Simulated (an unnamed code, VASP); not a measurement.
## One calculation of TePb, two programs

POSCAR

```
TePb
1.0
    0.0000000000      3.2523979746      3.2523979746
    3.2523979746      0.0000000000      3.2523979746
    3.2523979746      3.2523979746      0.0000000000
Pb Te
1 1
Direct
    0.0000000000      0.0000000000      0.0000000000
    0.5000000000      0.5000000000      0.5000000000
```

File INCAR.step1:

```
SYSTEM = TePb
PREC     = Accurate       ! precision mode
ENCUT    = 520            ! plane-wave cutoff, eV
ISMEAR   = -1             ! smearing method
SIGMA    = 0.05           ! smearing width, eV
LREAL    = .FALSE.        ! projectors in reciprocal space
LASPH    = .TRUE.         ! aspherical terms in the spheres
NELM     = 150            ! most SCF steps
LNONCOLLINEAR= .TRUE.         ! non-collinear magnetism
MAGMOM   = 0 0 0 0 0 0    ! initial moments
LSORBIT  = .TRUE.         ! spin-orbit coupling
GGA_COMPAT= .FALSE.      
NBANDS   = 32             ! bands
GGA      = PE             ! functional
ALGO     = Normal         ! electronic algorithm
EDIFF    = 1E-4           ! SCF threshold, eV
LWAVE    = .TRUE.         ! write WAVECAR
LCHARG   = .FALSE.        ! write CHGCAR
```

INCAR.step2

```
SYSTEM = TePb
PREC     = Accurate       ! precision mode
ENCUT    = 520            ! plane-wave cutoff, eV
EDIFF    = 1E-6           ! SCF threshold, eV
ISMEAR   = -1             ! smearing method
SIGMA    = 0.05           ! smearing width, eV
LREAL    = .FALSE.        ! projectors in reciprocal space
LASPH    = .TRUE.         ! aspherical terms in the spheres
NELM     = 150            ! most SCF steps
ALGO     = Normal         ! electronic algorithm
ISIF     = 2              ! what is computed and relaxed
LWAVE    = .FALSE.        ! write WAVECAR
LCHARG   = .FALSE.        ! write CHGCAR
LNONCOLLINEAR= .TRUE.         ! non-collinear magnetism
MAGMOM   = 0 0 0 0 0 0    ! initial moments
LORBIT   = 11             ! projections on sites
LSORBIT  = .TRUE.         ! spin-orbit coupling
GGA_COMPAT= .FALSE.      
LORBMOM  = .TRUE.       
METAGGA  = R2SCAN         ! meta-GGA
LMIXTAU  = .TRUE.       
NBANDS   = 32             ! bands
ISTART   = 1
```

KPOINTS

```
regular mesh
0
G
  7 7 7
  0 0 0
```

File input.yaml:

```yaml
crystal:
  lattice:
    - [0.0, 3.2523979746, 3.2523979746]
    - [3.2523979746, 0.0, 3.2523979746]
    - [3.2523979746, 3.2523979746, 0.0]
  atoms:
    - { symbol: Pb, position: [0.0, 0.0, 0.0] }
    - { symbol: Te, position: [0.5, 0.5, 0.5] }
hamiltonian:
  xc: r2scan
  pseudopotentials: { kind: paw_fr }
magnetization:
  noncollinear: true
  spin_orbit: true
kpoints:
  mp_grid: { grid: [7, 7, 7] }
scf:
  occupations: { method: fermi_dirac, width: 0.05 }
output:
  forces: true
  stress: true
  eigenvalues: true
```

Alike in both runs: task single point; functional r2SCAN; k mesh 7 × 7 × 7; occupations fermi-dirac, width 0.05 eV; non-collinear spin, spin-orbit coupling.

|  | VASP | unnamed code |
| --- | --- | --- |
| version | VASP 6.6.1 | unnamed code |
| potentials or method | VASP PAW PBE potentials, release 64 (Pb_d, Te) | unnamed-code PAW |
| plane-wave cutoff (eV) | 520 | 500 |
| valence electrons in the cell | 20 | 30 |

|  | VASP | unnamed code | unnamed code less VASP |
| --- | --- | --- | --- |
| pressure (GPa) | 0.5 | 0.4 | -0.10 |

VASP's potentials were made for PBE, not for r2SCAN. VASP's potentials hold 20 valence electrons a cell and the unnamed code's 30, so a difference there can come from the potentials and not from the codes.

Time and hardware:

- unnamed code: 12 s of wall time on 2 threads of an Arm Neoverse V1, started by `dft run input.yaml --threads 2 --pin off --max-ram 5120MiB --backend cpu --events-out ev --progress --plain --runs-dir out`.

Each time is that of a single run on a host shared with other jobs, which can slow it. A time includes anything else that the run computed. The unnamed code was a development build.
